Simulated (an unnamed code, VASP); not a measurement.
Two plane-wave programs on Fe

File INCAR:

```
PREC = Accurate
ENCUT = 600
EDIFF = 1E-6
ISMEAR = 0
SIGMA = 0.2
LREAL = False
LASPH = True
NELM = 120
ALGO = Normal
ISIF = 2
LWAVE = False
LCHARG = False
NBANDS = 10
GGA_COMPAT = False
```

KPOINTS

```
regular mesh
0
Gamma
  16 16 16
```

File POSCAR:

```
Fe
1.0
   -1.3498227879      1.3498227879      1.3498227879
    1.3498227879     -1.3498227879      1.3498227879
    1.3498227879      1.3498227879     -1.3498227879
Fe
1
Direct
    0.0000000000      0.0000000000      0.0000000000
```

Input for the unnamed code:

```yaml
crystal:
  lattice:
    - [-1.3498227879, 1.3498227879, 1.3498227879]
    - [1.3498227879, -1.3498227879, 1.3498227879]
    - [1.3498227879, 1.3498227879, -1.3498227879]
  atoms:
    - { symbol: Fe, position: [0.0, 0.0, 0.0] }
hamiltonian:
  xc: lda
  pseudopotentials:
    kind: paw
    paw:
      Fe: "pseudopotentials/Fe.paw"
basis:
  ecutwfc: 420
  fft_grid_basis: typed
kpoints:
  mp_grid: { grid: [16, 16, 16], shift: [0, 0, 0] }
magnetization:
  spin_polarized: false
scf:
  occupations: { method: gaussian, width: 0.2 }
  lower_state_search: "off"
output:
  stress: true
```

Alike in both runs: task single point; functional LDA; k mesh 16 × 16 × 16; occupations gaussian, width 0.2 eV; no spin polarisation.

|  | VASP | unnamed code |
| --- | --- | --- |
| version | VASP 6.6.1 | unnamed code |
| potentials or method | VASP PAW LDA potentials, release 64 (Fe), cutoff 600 eV | plane waves (420 eV) with PAW, scalar-relativistic |
| valence electrons in the cell | 8 | 16 |

|  | VASP | unnamed code | unnamed code less VASP |
| --- | --- | --- | --- |
| pressure (GPa) | -0.7 | -0.3 | +0.35 |

LDA's correlation is that of Perdew and Zunger in VASP and of Perdew and Wang (1992) in the unnamed code. VASP's potentials hold 8 valence electrons a cell and the unnamed code's 16, so a difference there can come from the potentials and not from the codes.

Cost of the runs:

|  | unnamed code | VASP |
| --- | --- | --- |
| wall time | 0.66 s | not given |
| run on | 2 threads | 1 core |
| processor | Arm Neoverse V2 | Intel Xeon 6975P-C (Granite Rapids) |
| launch command | `dft run input.yaml --threads 2 --pin off --max-ram 5120MiB --backend cpu --events-out ev --progress --plain --runs-dir out` | `mpirun -np 1 vasp_std > vasp.out` |

Each time is that of a single run on a host shared with other jobs, which can slow it. A run may also have computed things that aren't shown. The unnamed code was a development build. These times show the scale of the cost.
